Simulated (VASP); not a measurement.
# ZnSe2 (Pbca) in VASP: notebook

ZnSe2 is run at these levels: PBEsol; tasks: single point.

All numbers are computed with VASP 6.6.1; they aren't measurements. Logs are shortened: lines on timing, memory, paths and dates and some standing lists are left out, and cuts for length are marked.

## 1. The cell of the first run

The structure is orthorhombic, space group Pbca (No. 61). The conventional cell has a = 6.049 Å, b = 6.824 Å, c = 6.824 Å, α = 90.00°, β = 90.00°, γ = 90.00°. Within 3.4 Å of Zn (site symmetry -1) lie 6 Se at 2.59 to 2.84 Å. Within 3.3 Å of Se (site symmetry 1) lie 1 Se at 2.50 Å and 3 Zn at 2.59 to 2.84 Å.

## 2. Single point, PBEsol (23.48 Å³/atom)

Contents of INCAR:

```
SYSTEM = ZnSe2
PREC     = Accurate       ! precision mode
ENCUT    = 520            ! plane-wave cutoff, eV
EDIFF    = 1E-6           ! SCF threshold, eV
ISMEAR   = 0              ! smearing method
SIGMA    = 0.05           ! smearing width, eV
LREAL    = .False.        ! projectors in reciprocal space
LASPH    = .True.         ! aspherical terms in the spheres
NELM     = 60             ! most SCF steps
ALGO     = Normal         ! electronic algorithm
ISIF     = 2              ! what is computed and relaxed
LWAVE    = .False.        ! write WAVECAR
LCHARG   = .False.        ! write CHGCAR
GGA      = PS             ! functional
NBANDS   = 60             ! bands
KPAR     = 4
```

Contents of KPOINTS:

```
regular mesh
0
Gamma
  6 6 6
  0 0 0
```

Contents of POSCAR:

```
ZnSe2
1.0
    6.8242097441      0.0000000000      0.0000000000
    0.0000000000      6.8242097441      0.0000000000
    0.0000000000      0.0000000000      6.0489795172
Zn Se
4 8
Direct
    0.5000000000      0.5000000000      0.0000000000
    0.5000000000      0.0000000000      0.5000000000
    0.0000000000      0.5000000000      0.5000000000
    0.0000000000      0.0000000000      0.0000000000
    0.1099579274      0.8900420726      0.3900420726
    0.8900420726      0.3900420726      0.1099579274
    0.3900420726      0.1099579274      0.8900420726
    0.6099579274      0.6099579274      0.6099579274
    0.8900420726      0.1099579274      0.6099579274
    0.1099579274      0.6099579274      0.8900420726
    0.6099579274      0.8900420726      0.1099579274
    0.3900420726      0.3900420726      0.3900420726
```

Potentials or basis: VASP PAW PBE potentials, release 64 (Zn, Se).

Run with:

```console
$ cat potpaw_PBE.64/Zn/POTCAR potpaw_PBE.64/Se/POTCAR > POTCAR
$ mpirun -np 4 vasp_std > vasp.out
```

OUTCAR:

```text
SYSTEM = ZnSe2
   PREC = Accurate
   ENCUT = 520
   EDIFF = 1E-6
   ISMEAR = 0
   LREAL = .False.
   LASPH = .True.
   NELM = 60
   ISIF = 2
   GGA = PS

 ion  position               nearest neighbor table
   1  0.500  0.500  0.000-   8 2.59  12 2.59   6 2.84  10 2.84  11 2.84   7 2.84
   2  0.500  0.000  0.500-   7 2.59  11 2.59   8 2.84   9 2.84   5 2.84  12 2.84
   3  0.000  0.500  0.500-   6 2.59  10 2.59   8 2.84   9 2.84   5 2.84  12 2.84
   4  0.000  0.000  0.000-   5 2.59   9 2.59   7 2.84   6 2.84  10 2.84  11 2.84
   5  0.110  0.890  0.390-   9 2.50   4 2.59   2 2.84   3 2.84
   6  0.890  0.390  0.110-  10 2.50   3 2.59   4 2.84   1 2.84
   7  0.390  0.110  0.890-  11 2.50   2 2.59   4 2.84   1 2.84
   8  0.610  0.610  0.610-  12 2.50   1 2.59   3 2.84   2 2.84
   9  0.890  0.110  0.610-   5 2.50   4 2.59   2 2.84   3 2.84
  10  0.110  0.610  0.890-   6 2.50   3 2.59   4 2.84   1 2.84
  11  0.610  0.890  0.110-   7 2.50   2 2.59   4 2.84   1 2.84
  12  0.390  0.390  0.390-   8 2.50   1 2.59   3 2.84   2 2.84

  LATTYP: Found a simple tetragonal cell.
 ALAT       =     6.8242097441
 C/A-ratio  =     0.8864000000

  Lattice vectors:

 A1 = (   6.8242097441,   0.0000000000,   0.0000000000)
 A2 = (   0.0000000000,   6.8242097441,   0.0000000000)
 A3 = (   0.0000000000,   0.0000000000,   6.0489795172)

Analysis of symmetry for initial positions (statically):
=====================================================================
 Subroutine PRICEL returns:
 Original cell was already a primitive cell.

 Routine SETGRP: Setting up the symmetry group for a
 simple tetragonal supercell.

 Subroutine GETGRP returns: Found  8 space group operations
 (whereof  2 operations were pure point group operations)
 out of a pool of 16 trial point group operations.

The static configuration has the point symmetry S_2 .
 The point group associated with its full space group is D_2h.

Analysis of symmetry for dynamics (positions and initial velocities):
=====================================================================
 Subroutine PRICEL returns:
 Original cell was already a primitive cell.

 Routine SETGRP: Setting up the symmetry group for a
 simple tetragonal supercell.

 Subroutine GETGRP returns: Found  8 space group operations
 (whereof  2 operations were pure point group operations)
 out of a pool of 16 trial point group operations.

The dynamic configuration has the point symmetry S_2 .
 The point group associated with its full space group is D_2h.

 Subroutine INISYM returns: Found  8 space group operations
 (whereof  2 operations are pure point group operations),
 and found     1 'primitive' translations

----------------------------------------------------------------------------------------

                                     Primitive cell

  volume of cell :     281.7000

  direct lattice vectors                    reciprocal lattice vectors
     6.824209744  0.000000000  0.000000000     0.146537114  0.000000000  0.000000000
     0.000000000  6.824209744  0.000000000     0.000000000  0.146537114  0.000000000
     0.000000000  0.000000000  6.048979517     0.000000000  0.000000000  0.165317141

  length of vectors
     6.824209744  6.824209744  6.048979517     0.146537114  0.146537114  0.165317141

  position of ions in fractional coordinates (direct lattice)
     0.500000000  0.500000000  0.000000000
     0.500000000  0.000000000  0.500000000
     0.000000000  0.500000000  0.500000000
     0.000000000  0.000000000  0.000000000
     0.109957927  0.890042073  0.390042073
     0.890042073  0.390042073  0.109957927
     0.390042073  0.109957927  0.890042073
     0.609957927  0.609957927  0.609957927
     0.890042073  0.109957927  0.609957927
     0.109957927  0.609957927  0.890042073
     0.609957927  0.890042073  0.109957927
     0.390042073  0.390042073  0.390042073

  ion indices of the primitive-cell ions
   primitive index   ion index
                 1           1
                 2           2
                 3           3
                 4           4
                 5           5
                 6           6
                 7           7
                 8           8
                 9           9
                10          10
                11          11
                12          12

----------------------------------------------------------------------------------------

 KPOINTS: regular mesh

Automatic generation of k-mesh.
 Grid dimensions read from file:
 generate k-points for:    6    6    6

 Generating k-lattice:

  Cartesian coordinates                     Fractional coordinates (reciprocal lattice)
     0.024422852  0.000000000  0.000000000     0.166666667  0.000000000  0.000000000
     0.000000000  0.024422852  0.000000000     0.000000000  0.166666667  0.000000000
     0.000000000  0.000000000  0.027552857     0.000000000  0.000000000  0.166666667

  Length of vectors
     0.024422852  0.024422852  0.027552857

  Shift w.r.t. Gamma in fractional coordinates (k-lattice)
     0.000000000  0.000000000  0.000000000

 Subroutine IBZKPT returns following result:
 ===========================================

 Found     64 irreducible k-points:

 Following reciprocal coordinates:
            Coordinates               Weight
  0.000000  0.000000  0.000000      1.000000
  0.166667  0.000000  0.000000      2.000000
  0.000000  0.166667  0.000000      2.000000
  0.333333  0.000000  0.000000      2.000000
  0.000000  0.333333  0.000000      2.000000
  0.500000  0.000000  0.000000      1.000000
[... 16 lines left out ...]
  0.000000  0.500000  0.166667      2.000000
  0.166667  0.166667  0.166667      8.000000
 [... further k-points ...]
   k-points           NKPTS =     64   k-points in BZ     NKDIM =     64   number of bands    NBANDS=     60
   number of dos      NEDOS =    301   number of ions     NIONS =     12
   total plane-waves  NPLWV = 139968
   dimension x,y,z NGX =    54 NGY =   54 NGZ =   48
   dimension x,y,z NGXF=   108 NGYF=  108 NGZF=   96
   ions per type =               4   8
   NGX,Y,Z   is equivalent  to a cutoff of  13.16, 13.16, 13.19 a.u.
   NGXF,Y,Z  is equivalent  to a cutoff of  26.31, 26.31, 26.38 a.u.
 SYSTEM =  ZnSe2
   PREC   = accura    normal or accurate (medium, high low for compatibility)
   ISTART =      0    job   : 0-new  1-cont  2-samecut
   ICHARG =      2    charge: 1-file 2-atom 10-const
   ISPIN  =      1    spin polarized calculation?
   LNONCOLLINEAR =      F non collinear calculations
   LSORBIT =      F    spin-orbit coupling
   LASPH  =      T    aspherical Exc in radial PAW
   ENCUT  =  520.0 eV  38.22 Ry    6.18 a.u.  12.69 12.69 11.25*2*pi/ulx,y,z
   NELM   =     60;   NELMIN=  2; NELMDL= -5     # of ELM steps
   EDIFF  = 0.1E-05   stopping-criterion for ELM
   LREAL  =      F    real-space projection
   EDIFFG = 0.1E-04   stopping-criterion for IOM
   NSW    =      0    number of steps for IOM
   IBRION =     -1    ionic relax: 0-MD 1-quasi-New 2-CG
   NFREE  =      0    steps in history (QN), initial steepest desc. (CG)
   ISIF   =      2    stress and relaxation
   ISYM   =      2    0-nonsym 1-usesym 2-fastsym
   POTIM  = 0.5000    time-step for ionic-motion
   TEBEG  =    0.0;   TEEND  =   0.0 temperature during run
   PSTRESS=    0.0 pullay stress
   NELECT =      96.0000    total number of electrons
   NUPDOWN=      -1.0000    fix difference up-down
   EMIN   =  10.00;   EMAX   =-10.00  energy-range for DOS
   EFERMI =   0.00;   METHOD = LEGACY
   ISMEAR =     0;   SIGMA  =   0.05  broadening in eV -4-tet -1-fermi 0-gaus
   EFERMI_NEDOS =   21; number of points for ismear=-14 and -15
   IALGO  =     38    algorithm
   IMIX   =      4    mixing-type and parameters
     AMIX     =   0.40;   BMIX     =  1.00
     AMIX_MAG =   1.60;   BMIX_MAG =  1.00
  volume/ion in A,a.u.               =      23.48       158.42
  Fermi-wavevector in a.u.,A,eV,Ry     =   1.143500  2.160902 17.790883  1.307593
  Thomas-Fermi vector in A             =   2.280195
   LORBIT       =      0    0 simple, 1 ext, 2 COOP (PROOUT), +10 PAW based schemes
   GGA     = PS    functional components
   LHFCALC =     F    Hartree Fock is set to
   AEXX    =    0.0000 exact exchange contribution
   IVDW    =     0    specifies the selected vdW correction
   LEPSILON=     F    determine dielectric tensor
   LRPA    =     F    only Hartree local field effects (RPA)
 non-spin polarized calculation
 Gauss-broadening in eV      SIGMA  =   0.05
  energy-cutoff  :      520.00
  volume of cell :      281.70
 maximum number of plane-waves:      7630
 NGX is ok and might be reduce to    54

 number of electron      96.0000082 magnetization

 Free energy of the ion-electron system (eV)
  ---------------------------------------------------
  ext. energy  EPLUGINS =         0.00000000
  ---------------------------------------------------
  free energy    TOTEN  =       -40.04317025 eV

  energy without entropy =      -40.04317025  energy(sigma->0) =      -40.04317025

 E-fermi :   2.6334     XC(G=0):  -9.6854

 val. band max:        2.4057072105   @ k =   0.0000   0.3333   0.0000
 cond. band min:       3.1062518654   @ k =   0.1667   0.1667   0.1667
 fundamental gap:      0.7005446549
 Fermi energy:         2.6333904759

 k-point     1 :       0.0000    0.0000    0.0000
  band No.  band energies     occupation
      1     -11.9824      2.00000
      2     -11.2015      2.00000
      3     -11.1479      2.00000
      4     -10.9605      2.00000
      5      -9.4600      2.00000
      6      -9.4162      2.00000
[... 52 lines left out ...]
     59       7.6445      0.00000
     60       8.0093      0.00000

 k-point     2 :       0.1667    0.0000    0.0000
  band No.  band energies     occupation
      1     -11.9391      2.00000
      2     -11.2666      2.00000
      3     -11.1319      2.00000
      4     -10.9689      2.00000
      5      -9.4481      2.00000
      6      -9.4132      2.00000
[... 52 lines left out ...]
     59       7.6905      0.00000
     60       7.7947      0.00000

 k-point     3 :       0.0000    0.1667    0.0000
  band No.  band energies     occupation
      1     -11.9377      2.00000
      2     -11.2212      2.00000
      3     -11.1845      2.00000
      4     -10.9753      2.00000
      5      -9.4288      2.00000
      6      -9.3812      2.00000
[... 1312 lines left out ...]
     59       7.5899      0.00000
     60       7.5899      0.00000

 k-point    24 :       0.1667    0.1667    0.1667
  band No.  band energies     occupation
      1     -11.8374      2.00000
      2     -11.2268      2.00000
      3     -11.1882      2.00000
      4     -11.0460      2.00000
      5      -9.4191      2.00000
      6      -9.3762      2.00000
[... 52 lines left out ...]
     59       7.6368      0.00000
     60       7.7401      0.00000

 [... further k-points ...]
[... 5 lines left out ...]
  --------------------------------------------------------------------------------------
  -------------------------------------------------------------------------------------
  Total      -13.5867557    -13.4791193    -10.2804033      0.0000000      0.0000000      0.0000000
  in kB      -77.2750867    -76.6629016    -58.4701068      0.0000000      0.0000000      0.0000000
  external PRESSURE =     -70.8026984 kB  Pullay stress =       0.0000000 kB

 VOLUME and BASIS-vectors are now :
 -----------------------------------------------------------------------------
  energy-cutoff  :      520.00
  volume of cell :      281.70
      direct lattice vectors                 reciprocal lattice vectors
     6.824209744  0.000000000  0.000000000     0.146537114  0.000000000  0.000000000
     0.000000000  6.824209744  0.000000000     0.000000000  0.146537114  0.000000000
     0.000000000  0.000000000  6.048979517     0.000000000  0.000000000  0.165317141

 POSITION                                       TOTAL-FORCE (eV/Angst)
 -----------------------------------------------------------------------------------
      3.41210      3.41210      0.00000         0.000000      0.000000      0.000000
      3.41210      0.00000      3.02449         0.000000      0.000000      0.000000
      0.00000      3.41210      3.02449         0.000000      0.000000      0.000000
      0.00000      0.00000      0.00000         0.000000      0.000000      0.000000
      0.75038      6.07383      2.35936        -0.553893      0.586731      0.101961
      6.07383      2.66173      0.66513         0.553893      0.586731     -0.101961
      2.66173      0.75038      5.38385         0.553893     -0.586731      0.101961
      4.16248      4.16248      3.68962        -0.553893     -0.586731     -0.101961
      6.07383      0.75038      3.68962         0.553893     -0.586731     -0.101961
      0.75038      4.16248      5.38385        -0.553893     -0.586731      0.101961
      4.16248      6.07383      0.66513        -0.553893      0.586731     -0.101961
      2.66173      2.66173      2.35936         0.553893      0.586731      0.101961
 -----------------------------------------------------------------------------------
    total drift:                                0.000000      0.000000      0.000000

  FREE ENERGIE OF THE ION-ELECTRON SYSTEM (eV)
  ---------------------------------------------------
  free  energy   TOTEN  =       -40.0431702549 eV

  energy  without entropy=      -40.0431702549  energy(sigma->0) =      -40.04317025
```

It took 5.3 min on 4 MPI ranks of Oxide Virtual Turin-like, shared host; peak memory 0.9 GiB.

Results:

| Property | Result |
| --- | --- |
| Free energy | -40.0432 eV |
| Pressure | -7.1 GPa |
| Largest force | 0.813 eV/Å |
| Band gap on the k mesh | 0.70 eV (least direct gap 0.81 eV) |

Forces on the atoms (eV/Å):
```
Zn   0.000  0.000  0.000
Zn   0.000  0.000  0.000
Zn   0.000  0.000  0.000
Zn   0.000  0.000  0.000
Se  -0.554  0.587  0.102
Se   0.554  0.587 -0.102
Se   0.554 -0.587  0.102
Se  -0.554 -0.587 -0.102
Se   0.554 -0.587 -0.102
Se  -0.554 -0.587  0.102
Se  -0.554  0.587 -0.102
Se   0.554  0.587  0.102
```

Caveat: the cell stands under tension; the PAW data sets were made with another functional, which shifts forces and pressure a little. A k mesh can miss the band edges.

## 3. Single point, PBEsol (18.62 Å³/atom)

This run uses another cell than the first one, of 18.62 Å³/atom.

Contents of INCAR:

```
SYSTEM = ZnSe2
PREC = Accurate
ENCUT = 520
EDIFF = 1E-6
ISMEAR = 0
SIGMA = 0.05
LREAL = .FALSE.
LASPH = .TRUE.
NELM = 60
ALGO = Normal
ISIF = 2
LWAVE = .FALSE.
LCHARG = .FALSE.
GGA = PS
NBANDS = 60
```

Contents of KPOINTS:

```
regular mesh
0
G
  6 6 6
  0 0 0
```

POSCAR, as its differences from that of step 2:

```diff
@@ -2,5 +2,5 @@
 1.0
-    6.8242097441      0.0000000000      0.0000000000
-    0.0000000000      6.8242097441      0.0000000000
-    0.0000000000      0.0000000000      6.0489795172
+    6.3167667632      0.0000000000      0.0000000000
+    0.0000000000      6.3167667632      0.0000000000
+    0.0000000000      0.0000000000      5.5991820589
 Zn Se
```

Potentials or basis: VASP PAW PBE potentials, release 64 (Zn, Se).

Run with:

```console
$ cat potpaw_PBE.64/Zn/POTCAR potpaw_PBE.64/Se/POTCAR > POTCAR
$ mpirun -np 1 vasp_std > vasp.out
```

It took 15 min on 1 thread of Oxide Virtual Turin-like, shared host; peak memory 0.68 GiB.

The run converged. Its results:

* Free energy: -40.2400 eV
* Pressure: 9.6 GPa
* Largest force: 0.424 eV/Å
* Band gap on the k mesh: 0.73 eV

Forces in eV/Å, atoms in the order of the input:
```
Zn   0.000  0.000  0.000
Zn   0.000  0.000  0.000
Zn   0.000  0.000  0.000
Zn   0.000  0.000  0.000
Se   0.307 -0.260 -0.133
Se  -0.307 -0.260  0.133
Se  -0.307  0.260 -0.133
Se   0.307  0.260  0.133
Se  -0.307  0.260  0.133
Se   0.307  0.260 -0.133
Se   0.307 -0.260  0.133
Se  -0.307 -0.260 -0.133
```

Stress tensor (GPa, compression positive):
```
 6.25  0.00  0.00
 0.00  6.48  0.00
 0.00  0.00 15.99
```

Levels at points of the mesh, in eV from the valence-band top:
```tsv
k point	band 44	band 45	band 46	band 47	band 48	band 49	band 50	band 51	band 52	band 53
(0.00, 0.00, 0.00)	-1.02	-0.89	-0.76	-0.51	0.00	0.73	2.11	2.27	2.37	2.39
(0.50, 0.00, 0.00)	-2.53	-1.65	-1.65	-0.14	-0.14	1.15	1.15	1.21	1.21	2.76
(0.00, 0.50, 0.00)	-2.33	-2.02	-2.02	-0.31	-0.31	0.87	0.87	1.33	1.33	3.81
(0.50, 0.50, 0.00)	-2.12	-1.76	-1.76	-1.76	-1.76	1.03	1.03	1.03	1.03	3.13
(0.00, 0.00, 0.50)	-2.27	-0.84	-0.84	-0.36	-0.36	1.37	1.37	1.51	1.51	3.02
(0.50, 0.00, 0.50)	-2.14	-1.42	-1.42	-1.42	-1.42	1.17	1.17	1.17	1.17	3.04
(0.00, 0.50, 0.50)	-2.22	-1.43	-1.43	-1.43	-1.43	1.42	1.42	1.42	1.42	2.88
(0.50, 0.50, 0.50)	-2.33	-2.13	-2.13	-2.13	-2.13	1.22	1.22	1.22	1.22	3.19
```

Caveat: the stress differs along the axes, from 6 to 16 GPa; the PAW data sets were made with another functional, which shifts forces and pressure a little. A k mesh can miss the band edges.
